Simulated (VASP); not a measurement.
TeOs: single point with PBE

TeOs:

```
CELL_PARAMETERS angstrom
3.28149 0.00000 0.00000
0.00000 3.28149 0.00000
0.00000 0.00000 3.42942
ATOMIC_POSITIONS crystal
Te 0.50000 0.50000 0.50000
Os 0.00000 0.00000 0.00000
```

The cell was built from a structure type or drawn by symmetry, and may not be a known phase.

* Program: VASP 6.6.1
* Task: single point
* Functional: PBE
* Potentials or basis: VASP PAW PBE potentials, release 64 (Te, Os)
* Cutoff: 520 eV
* k mesh: 6 × 6 × 4
* Occupations: gaussian, width 0.1 eV
* Spin: no spin polarisation

- Pressure: 0.0 GPa
- Band gap on the k mesh: zero (bands 7 and 8 overlap by 2.07 eV)

Levels at points of the mesh, in eV from the Fermi level:
```tsv
k point	band 5	band 6	band 7	band 8	band 9	band 10
(0.00, 0.00, 0.00)	-1.09	-1.09	-1.02	-1.02	-0.87	1.85
(0.50, 0.00, 0.00)	-3.44	-0.97	0.31	3.98	4.11	4.57
(0.50, 0.50, 0.00)	-2.36	-2.36	-0.50	0.36	0.66	1.64
(0.00, 0.00, 0.50)	-3.58	-0.81	-0.27	4.16	4.16	4.90
(0.50, 0.00, 0.50)	-2.09	-1.97	-0.17	0.07	1.19	1.30
(0.50, 0.50, 0.50)	0.15	0.42	1.05	1.15	1.15	3.12
```

Run time: 7.4 s on 1 thread of AMD EPYC 9R45 96-Core Processor (Zen 5) (shared host), peak memory 0.12 GiB.

Caveat: the k points lie up to 0.46 Å⁻¹ apart, too coarse for converged energies and pressures of a metal; spin-orbit coupling is left out, which moves the levels of the heavy elements.
